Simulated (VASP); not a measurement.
# FeO (I4/mmm) in VASP: notebook

FeO is run at these levels: PBE, LDA; tasks: single point.

Program: VASP 6.6.1. These are calculated values, not measurements. Logs are shortened: lines on timing, memory, paths and dates and some standing lists are left out, and cuts for length are marked.

### 1 The cell of the first run

The structure is tetragonal, space group I4/mmm (No. 139). Conventional cell: a = 3.204 Å, b = 3.204 Å, c = 4.167 Å, α = 90.00°, β = 90.00°, γ = 90.00°. Within 2.8 Å of Fe (site symmetry 4/mmm) lie 6 O at 2.08 to 2.27 Å. Within 2.8 Å of O (site symmetry 4/mmm) lie 6 Fe at 2.08 to 2.27 Å.

### 2 Single point, PBE, collinear spin, ferromagnetic start

The input, INCAR:

```
PREC = Accurate ; ENCUT = 700
EDIFF = 1E-6 ; ISMEAR = -1
SIGMA = 0.05 ; LREAL = F
LASPH = T ; NELM = 200
ALGO = Normal ; ISIF = 2
LWAVE = F ; LCHARG = T
ISPIN = 2 ; MAGMOM = 1.5 0
LORBIT = 11 ; NUPDOWN = 1.5
LMAXMIX = 4 ; GGA = PE
LELF = T ; LVHAR = T
NBANDS = 22 ; GGA_COMPAT = F
```

The input, KPOINTS:

```
Automatic mesh
0
Gamma
  10 10 10
```

The input, POSCAR:

```
FeO
1.0
   -1.6021034130      1.6021034130      2.0833922500
    1.6021034130     -1.6021034130      2.0833922500
    1.6021034130      1.6021034130     -2.0833922500
Fe O
1 1
Direct
    0.0000000000      0.0000000000      0.0000000000
    0.5000000000      0.5000000000      0.0000000000
```

Potentials or basis: VASP PAW PBE potentials, release 64 (Fe_sv, O).

Started as:

```sh
$ cat potpaw_PBE.64/Fe_sv/POTCAR potpaw_PBE.64/O/POTCAR > POTCAR
$ mpirun -np 1 vasp_std > vasp.out
```

OUTCAR:

```text
PREC = Accurate
   ENCUT = 700
   EDIFF = 1E-6
   ISMEAR = -1
   LREAL = F
   LASPH = T
   NELM = 200
   ISIF = 2
   ISPIN = 2
   LORBIT = 11
   NUPDOWN = 1.5
   GGA = PE

 ion  position               nearest neighbor table
   1  0.000  0.000  0.000-   2 2.08   2 2.08
   2  0.500  0.500  0.000-   1 2.08   1 2.08

  LATTYP: Found a body centered tetragonal cell.
 ALAT       =     3.2042068260
 C/A-ratio  =     1.3004105934

  Lattice vectors:

 A1 = (  -1.6021034130,   1.6021034130,   2.0833922500)
 A2 = (   1.6021034130,  -1.6021034130,   2.0833922500)
 A3 = (   1.6021034130,   1.6021034130,  -2.0833922500)

Analysis of symmetry for initial positions (statically):
=====================================================================
 Subroutine PRICEL returns:
 Original cell was already a primitive cell.

 Routine SETGRP: Setting up the symmetry group for a
 body centered tetragonal supercell.

 Subroutine GETGRP returns: Found 16 space group operations
 (whereof 16 operations were pure point group operations)
 out of a pool of 16 trial point group operations.

The static configuration has the point symmetry D_4h.

Analysis of symmetry for dynamics (positions and initial velocities):
=====================================================================
 Subroutine PRICEL returns:
 Original cell was already a primitive cell.

 Routine SETGRP: Setting up the symmetry group for a
 body centered tetragonal supercell.

 Subroutine GETGRP returns: Found 16 space group operations
 (whereof 16 operations were pure point group operations)
 out of a pool of 16 trial point group operations.

The dynamic configuration has the point symmetry D_4h.

Analysis of structural, dynamic, and magnetic symmetry:
=====================================================================
 Subroutine PRICEL returns:
 Original cell was already a primitive cell.

 Routine SETGRP: Setting up the symmetry group for a
 body centered tetragonal supercell.

 Subroutine GETGRP returns: Found 16 space group operations
 (whereof 16 operations were pure point group operations)
 out of a pool of 16 trial point group operations.

The overall configuration has the point symmetry D_4h.

 Subroutine INISYM returns: Found 16 space group operations
 (whereof 16 operations are pure point group operations),
 and found     1 'primitive' translations

[... 108 lines left out ...]
   EFERMI =   0.00;   METHOD = LEGACY
   ISMEAR =    -1;   SIGMA  =   0.05  broadening in eV -4-tet -1-fermi 0-gaus
   EFERMI_NEDOS =   21; number of points for ismear=-14 and -15
   IALGO  =     38    algorithm
   IMIX   =      4    mixing-type and parameters
     AMIX     =   0.40;   BMIX     =  1.00
     AMIX_MAG =   1.60;   BMIX_MAG =  1.00
  volume/ion in A,a.u.               =      10.70        72.17
  Fermi-wavevector in a.u.,A,eV,Ry     =   1.652513  3.122798 37.154801  2.730801
  Thomas-Fermi vector in A             =   2.741110
   LORBIT       =     11    0 simple, 1 ext, 2 COOP (PROOUT), +10 PAW based schemes
   GGA     = PE    functional components
   LHFCALC =     F    Hartree Fock is set to
   AEXX    =    0.0000 exact exchange contribution
   IVDW    =     0    specifies the selected vdW correction
   LEPSILON=     F    determine dielectric tensor
   LRPA    =     F    only Hartree local field effects (RPA)
 spin polarized calculation
  energy-cutoff  :      700.00
  volume of cell :       21.39
 maximum number of plane-waves:       912
   NGX = 13   NGY = 13   NGZ = 13

 number of electron      21.9999994 magnetization       1.4999999

 Free energy of the ion-electron system (eV)
  ---------------------------------------------------
  ext. energy  EPLUGINS =         0.00000000
  ---------------------------------------------------
  free energy    TOTEN  =       -13.78551227 eV

  energy without entropy =      -13.74298418  energy(sigma->0) =      -13.76424822

 E-fermi :   8.6716     XC(G=0): -12.1582

 val. band max:        8.6703165020   @ k =   0.3000   0.2000   0.2000
 cond. band min:       7.9034793537   @ k =  -0.3000   0.3000   0.2000
 fundamental gap:     -0.7668371483
 Fermi energy:         7.8940960095

 spin component 1

 k-point     1 :       0.0000    0.0000    0.0000
  band No.  band energies     occupation
      1     -79.4567      1.00000
      2     -45.8115      1.00000
      3     -45.3697      1.00000
      4     -45.3696      1.00000
      5     -11.7617      1.00000
      6       4.5996      1.00000
[... 589 lines left out ...]
     21      34.8708      0.00000
     22      36.8880      0.00000

 [... further k-points ...]

 spin component 2

 k-point     1 :       0.0000    0.0000    0.0000
  band No.  band energies     occupation
      1     -77.7539      1.00000
      2     -44.2224      1.00000
      3     -43.6640      1.00000
      4     -43.6636      1.00000
      5     -11.7803      1.00000
      6       4.5577      1.00000
[... 589 lines left out ...]
     21      35.1546      0.00000
     22      37.1678      0.00000

 [... further k-points ...]
[... 5 lines left out ...]
  --------------------------------------------------------------------------------------
  -------------------------------------------------------------------------------------
  Total       -3.1253766     -3.1253766     -4.6335806      0.0000000      0.0000000      0.0000000
  in kB     -234.0996758   -234.0996758   -347.0684811      0.0000000      0.0000000      0.0000000
  external PRESSURE =    -271.7559443 kB  Pullay stress =       0.0000000 kB

 VOLUME and BASIS-vectors are now :
 -----------------------------------------------------------------------------
  energy-cutoff  :      700.00
  volume of cell :       21.39
      direct lattice vectors                 reciprocal lattice vectors
    -1.602103413  1.602103413  2.083392250     0.000000000  0.312089717  0.239993213
     1.602103413 -1.602103413  2.083392250     0.312089717  0.000000000  0.239993213
     1.602103413  1.602103413 -2.083392250     0.312089717  0.312089717  0.000000000

 POSITION                                       TOTAL-FORCE (eV/Angst)
 -----------------------------------------------------------------------------------
      0.00000      0.00000      0.00000        -0.000000     -0.000000      0.000000
      0.00000      0.00000      2.08339         0.000000      0.000000     -0.000000
 -----------------------------------------------------------------------------------
    total drift:                                0.000000     -0.000000      0.000000

  FREE ENERGIE OF THE ION-ELECTRON SYSTEM (eV)
  ---------------------------------------------------
  free  energy   TOTEN  =       -13.7855122702 eV

  energy  without entropy=      -13.7429841768  energy(sigma->0) =      -13.76424822

 total charge

# of ion       s       p       d       tot
------------------------------------------
    1        2.089   5.983   5.602  13.674
    2        1.559   3.350   0.000   4.909
--------------------------------------------------
tot          3.648   9.333   5.602  18.583

 magnetization (x)

# of ion       s       p       d       tot
------------------------------------------
    1        0.006   0.003   1.425   1.434
    2        0.005  -0.025   0.000  -0.020
--------------------------------------------------
tot          0.011  -0.022   1.425   1.414
```

Run time: 4.8 min. Hardware: 1 thread of Intel Xeon Platinum 8488C (Sapphire Rapids), shared host; peak memory 0.25 GiB.

Results:

- Free energy: -13.7855 eV
- Pressure: -27.2 GPa
- Net moment: 1.50 μB per cell
- Site moments: Fe +1.43; O -0.02 μB
- Valence electrons inside the program's atomic spheres: Fe 13.67; O 4.91

Caveat: the stress differs along the axes, from -35 to -23 GPa; the total moment is fixed, so each spin has its own Fermi level and the state may be an excited one; a cell with one magnetic atom can't hold antiferromagnetic order, which such compounds often take.

### 3 Single point, PBE, collinear spin, ferromagnetic start

The input, INCAR:

```
PREC     = Accurate       # precision mode
ENCUT    = 700            # plane-wave cutoff, eV
EDIFF    = 1E-6           # SCF threshold, eV
ISMEAR   = -1             # smearing method
SIGMA    = 0.05           # smearing width, eV
LREAL    = F              # projectors in reciprocal space
LASPH    = T              # aspherical terms in the spheres
NELM     = 200            # most SCF steps
ALGO     = Normal         # electronic algorithm
ISIF     = 2              # what is computed and relaxed
LWAVE    = F              # write WAVECAR
LCHARG   = F              # write CHGCAR
ISPIN    = 2              # spin polarisation
MAGMOM   = 4.5 0          # initial moments
LORBIT   = 11             # projections on sites
NUPDOWN  = 4.5            # fixed moment
LMAXMIX  = 4              # l up to which the mixer works
GGA      = PE             # functional
NBANDS   = 22             # bands
GGA_COMPAT= F
```

KPOINTS is that of step 2.

POSCAR is that of step 2.

Potentials or basis: VASP PAW PBE potentials, release 64 (Fe_sv, O).

Started as:

```sh
$ cat potpaw_PBE.64/Fe_sv/POTCAR potpaw_PBE.64/O/POTCAR > POTCAR
$ mpirun -np 1 vasp_std > vasp.out
```

It took 86 s on 1 thread of Intel Xeon Platinum 8488C (Sapphire Rapids), shared host; peak memory 0.25 GiB.

Results (log left out):

| Item | Value |
| --- | --- |
| Free energy | -14.2320 eV |
| Pressure | 0.1 GPa |
| Net moment | 4.50 μB per cell |
| Site moments | Fe +3.67; O +0.43 μB |
| Valence electrons inside the program's atomic spheres | Fe 13.53; O 4.97 |

Stress tensor (GPa, compression positive):
```
-2.27  0.00  0.00
 0.00 -2.27  0.00
 0.00  0.00  4.83
```

Caveat: the stress differs along the axes, from -2 to 5 GPa; the total moment is fixed, so each spin has its own Fermi level and the state may be an excited one; a cell with one magnetic atom can't hold antiferromagnetic order, which such compounds often take.

### 4 Single point, LDA, collinear spin, ferromagnetic start

This run uses another cell than the first one, of 10.48 Å³/atom.

The input, INCAR:

```
SYSTEM = FeO
  PREC = Accurate
  ENCUT = 700
  EDIFF = 1E-6
  ISMEAR = -1
  SIGMA = 0.05
  LREAL = .False.
  LASPH = .True.
  NELM = 200
  ALGO = Normal
  ISIF = 2
  LWAVE = .False.
  LCHARG = .True.
  ISPIN = 2
  MAGMOM = 3 0
  LORBIT = 11
  LMAXMIX = 4
  LELF = .True.
  LVHAR = .True.
  NBANDS = 22
  GGA_COMPAT = .False.
```

The input, KPOINTS:

```
Automatic mesh
0
Gamma
  12 12 12
  0 0 0
```

The input, POSCAR:

```
FeO
1.0
   -1.5913507171      1.5913507171      2.0694093304
    1.5913507171     -1.5913507171      2.0694093304
    1.5913507171      1.5913507171     -2.0694093304
Fe O
1 1
Direct
    0.0000000000      0.0000000000      0.0000000000
    0.5000000000      0.5000000000      0.0000000000
```

Potentials or basis: VASP PAW LDA potentials, release 64 (Fe_sv, O).

Started as:

```sh
$ cat potpaw_LDA.64/Fe_sv/POTCAR potpaw_LDA.64/O/POTCAR > POTCAR
$ mpirun -np 1 vasp_std > vasp.out
```

OUTCAR:

```text
SYSTEM = FeO
   PREC = Accurate
   ENCUT = 700
   EDIFF = 1E-6
   ISMEAR = -1
   LREAL = .False.
   LASPH = .True.
   NELM = 200
   ISIF = 2
   ISPIN = 2
   LORBIT = 11

 ion  position               nearest neighbor table
   1  0.000  0.000  0.000-   2 2.07   2 2.07   2 2.25   2 2.25   2 2.25   2 2.25
   2  0.500  0.500  0.000-   1 2.07   1 2.07   1 2.25   1 2.25   1 2.25   1 2.25

  LATTYP: Found a body centered tetragonal cell.
 ALAT       =     3.1827014342
 C/A-ratio  =     1.3004105934

  Lattice vectors:

 A1 = (  -1.5913507171,   1.5913507171,   2.0694093304)
 A2 = (   1.5913507171,  -1.5913507171,   2.0694093304)
 A3 = (   1.5913507171,   1.5913507171,  -2.0694093304)

Analysis of symmetry for initial positions (statically):
=====================================================================
 Subroutine PRICEL returns:
 Original cell was already a primitive cell.

 Routine SETGRP: Setting up the symmetry group for a
 body centered tetragonal supercell.

 Subroutine GETGRP returns: Found 16 space group operations
 (whereof 16 operations were pure point group operations)
 out of a pool of 16 trial point group operations.

The static configuration has the point symmetry D_4h.
[... 790 lines left out ...]
      2     -42.8431      1.00000
      3     -42.8431      1.00000
      4     -42.8069      1.00000
      5     -10.9134      1.00000
      6       5.3342      1.00000
[... 589 lines left out ...]
     21      33.8944      0.00000
     22      36.1012      0.00000

 [... further k-points ...]
[... 5 lines left out ...]
  --------------------------------------------------------------------------------------
  -------------------------------------------------------------------------------------
  Total       -2.8734175     -2.8734175     -2.5722353      0.0000000      0.0000000      0.0000000
  in kB     -219.6196085   -219.6196085   -196.5997995      0.0000000      0.0000000      0.0000000
  external PRESSURE =    -211.9463388 kB  Pullay stress =       0.0000000 kB

 VOLUME and BASIS-vectors are now :
 -----------------------------------------------------------------------------
  energy-cutoff  :      700.00
  volume of cell :       20.96
      direct lattice vectors                 reciprocal lattice vectors
    -1.591350717  1.591350717  2.069409330     0.000000000  0.314198495  0.241614838
     1.591350717 -1.591350717  2.069409330     0.314198495  0.000000000  0.241614838
     1.591350717  1.591350717 -2.069409330     0.314198495  0.314198495  0.000000000

 POSITION                                       TOTAL-FORCE (eV/Angst)
 -----------------------------------------------------------------------------------
      0.00000      0.00000      0.00000         0.000000      0.000000     -0.000000
      0.00000      0.00000      2.06941        -0.000000     -0.000000      0.000000
 -----------------------------------------------------------------------------------
    total drift:                                0.000000     -0.000000     -0.000000

  FREE ENERGIE OF THE ION-ELECTRON SYSTEM (eV)
  ---------------------------------------------------
  free  energy   TOTEN  =       -16.3694847325 eV

  energy  without entropy=      -16.3553073794  energy(sigma->0) =      -16.36239606

 total charge

# of ion       s       p       d       tot
------------------------------------------
    1        2.104   5.993   5.513  13.610
    2        1.541   3.393   0.000   4.934
--------------------------------------------------
tot          3.645   9.386   5.513  18.545

 magnetization (x)

# of ion       s       p       d       tot
------------------------------------------
    1        0.015   0.009   3.388   3.412
    2        0.028   0.278   0.000   0.306
--------------------------------------------------
tot          0.042   0.287   3.388   3.718
```

Run time: 2.9 min. Hardware: 1 thread of AMD EPYC 7R13 (Zen 3), shared host; peak memory 0.25 GiB.

What came out:

- Free energy: -16.3695 eV
- Pressure: -21.2 GPa
- Band gap on the k mesh: zero (filled and empty bands overlap)
- Net moment: 3.98 μB per cell
- Site moments: Fe +3.41; O +0.31 μB
- Valence electrons inside the program's atomic spheres: Fe 13.61; O 4.93

Stress tensor (GPa, compression positive):
```
-21.96   0.00   0.00
  0.00 -21.96   0.00
  0.00   0.00 -19.66
```

Caveat: the cell stands under tension; a cell with one magnetic atom can't hold antiferromagnetic order, which such compounds often take; semilocal functionals often make such compounds metallic where correlation or magnetic order opens a gap, which also shifts bond lengths. With open d or f shells a metallic result of LDA can be an artefact of self-interaction; +U or a hybrid may open a gap.

(Continued in part 2 of 2.)
